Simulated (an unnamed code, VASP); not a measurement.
AlFe in VASP and in the unnamed code

```
CELL_PARAMETERS angstrom
2.84000 0.00000 0.00000
0.00000 2.84000 0.00000
0.00000 0.00000 2.84000
ATOMIC_POSITIONS crystal
Fe 0.00000 0.00000 0.00000
Al 0.50000 0.50000 0.50000
```

Alike in both runs: task single point; functional PBE; dispersion D3(BJ); k mesh 6 × 6 × 6; occupations gaussian, width 0.1 eV; no spin polarisation.

```csv
,VASP,unnamed code
version,VASP 6.6.1,unnamed code
potentials or method,"VASP PAW PBE potentials, release 64 (Fe, Al)","scalar-relativistic, plane waves, PAW"
plane-wave cutoff (eV),600,420
valence electrons in the cell,11,19
```

```tsv
	VASP	unnamed code	unnamed code less VASP
gap on the k mesh at the Fermi level (eV)	none	none	-
pressure (GPa)	-0.4	-0.4	-0.04
```

A gap of «none» marks a metal or a gap that the smearing closes. VASP's potentials hold 11 valence electrons a cell and the unnamed code's 19, so a difference there can come from the potentials and not from the codes.

The k mesh is coarse, so the values compare programs but aren't converged.

Cost of the runs:

- unnamed code: 0.37 s of wall time on 4 threads of an Intel Xeon Platinum 8259CL (Skylake/Cascade Lake), started by `dft run input.yaml --threads 4 --pin off --max-ram 10240MiB --backend cpu --events-out ev --progress --plain --runs-dir out`.

Each time is that of a single run on a host shared with other jobs, which can slow it. A time includes anything else that the run computed. The unnamed code was a development build. These times show the scale of the cost.
